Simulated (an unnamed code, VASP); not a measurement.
**Os in VASP and in the unnamed code**

INCAR

```
  PREC = Accurate
  ENCUT = 520
  EDIFF = 1E-6
  ISMEAR = 0
  SIGMA = 0.15
  LREAL = False
  LASPH = True
  NELM = 80
  ALGO = Normal
  ISIF = 2
  LWAVE = False
  LCHARG = False
  GGA = PS
  NBANDS = 10
```

The input KPOINTS:

```
regular mesh
0
Gamma
  20 20 20
```

The input POSCAR:

```
Os
1.0
    0.0000000000      1.9741750000      1.9450000000
    1.9741750000      0.0000000000      1.9450000000
    1.9741750000      1.9741750000      0.0000000000
Os
1
Direct
    0.0000000000      0.0000000000      0.0000000000
```

Input for the unnamed code:

```yaml
crystal:
  lattice:
    - [0.0, 1.974175, 1.945]
    - [1.974175, 0.0, 1.945]
    - [1.974175, 1.974175, 0.0]
  atoms:
    - { symbol: Os, position: [0.0, 0.0, 0.0] }
basis:
  ecutwfc: 420
kpoints:
  mp_grid: { grid: [20, 20, 20] }
hamiltonian:
  xc: pbesol
scf:
  occupations: { method: gaussian, width: 0.15 }
output:
  forces: true
  stress: true
  eigenvalues: true
```

Change from the starting cell: strain +0.015 along x and y, +0.000 along z, atoms carried along.

Alike in both runs: task single point; functional PBEsol; k mesh 20 × 20 × 20; occupations gaussian, width 0.15 eV; no spin polarisation.

|  | VASP | unnamed code |
| --- | --- | --- |
| version | VASP 6.6.1 | unnamed code |
| potentials or method | VASP PAW PBE potentials, release 64 (Os) | scalar-relativistic, plane waves, PAW |
| plane-wave cutoff (eV) | 520 | 420 |
| valence electrons in the cell | 8 | 16 |

```tsv
	VASP	unnamed code	unnamed code less VASP
gap on the k mesh at the Fermi level (eV)	none	none	-
pressure (GPa)	-29.2	-29.0	+0.20
traceless stress, the component that is largest in VASP (GPa)	2.65	2.64	-0.004
```

VASP's potentials were made for PBE, not for PBEsol. A gap of «none» marks a metal or a gap that the smearing closes. Both programs put the cell under strong tension, so it lies far from rest at this level. With one functional, cell and mesh, what is left measures potentials, basis and numerics. VASP's potentials hold 8 valence electrons a cell and the unnamed code's 16, so a difference there can come from the potentials and not from the codes.

Neither program's run includes spin-orbit coupling.

Run times:

- unnamed code: 4.3 s of wall time on 1 thread of an Arm Neoverse V2, started by `dft run input.yaml --threads 1 --pin off --max-ram 2560MiB --backend cpu --events-out ev --progress --plain --runs-dir out`.

Each run was timed once on a shared host, so it is rough. A run may also have computed things that aren't shown. The unnamed code was a development build.
